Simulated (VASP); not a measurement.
Set up this calculation in VASP 6.6.1, as the native input.

| Property | Result |
| --- | --- |
| Task | single point |
| Functional | PBE |
| Potentials or basis | VASP PAW PBE potentials, release 64 (Gd, O) |
| Cutoff | 600 eV |
| k mesh | 12 × 12 × 12 |
| Occupations | fermi-dirac, width 0.03 eV |
| Spin | no spin polarisation |
| Dipole correction | no |
| Further INCAR settings | ALGO = Normal; EDIFF = 1e-06; NBANDS = 19 |

The structure of GdO lies in POSCAR:

```
GdO
1.0
    0.0000000000      2.7529546205      2.7529546205
    2.7529546205      0.0000000000      2.7529546205
    2.7529546205      2.7529546205      0.0000000000
Gd O
1 1
Direct
    0.0000000000      0.0000000000      0.0000000000
    0.2500000000      0.2500000000      0.2500000000
```

These files were run (other wordings do the same):

INCAR

```
  ALGO = Normal
  EDIFF = 1E-6
  ENCUT = 600
  GGA = PE
  GGA_COMPAT = False
  ISIF = 2
  ISMEAR = -1
  LASPH = True
  LCHARG = False
  LMAXMIX = 6
  LREAL = False
  LWAVE = False
  NBANDS = 19
  NELM = 200
  PREC = Accurate
  SIGMA = 0.03
```

KPOINTS

```
k-points
0
Gamma
  12 12 12
```

Potentials or basis: VASP PAW PBE potentials, release 64 (Gd, O).

Run with:

```sh
$ cat potpaw_PBE.64/Gd/POTCAR potpaw_PBE.64/O/POTCAR > POTCAR
$ mpirun -np 1 vasp_std > vasp.out
```

It gave:

| Quantity | Value |
| --- | --- |
| Pressure | -8.1 GPa |
| Band gap on the k mesh | zero (bands 12 and 13 overlap by 0.03 eV) |

Caveat: the cell stands under tension; spin-orbit coupling is left out, which moves the levels of the heavy elements; the run has no spin polarisation; semilocal functionals describe open f shells poorly, which spoils levels, moments and volumes.

Wall time 2.2 min on 1 thread of Intel Xeon 8481C (shared host), peak memory 0.24 GiB.
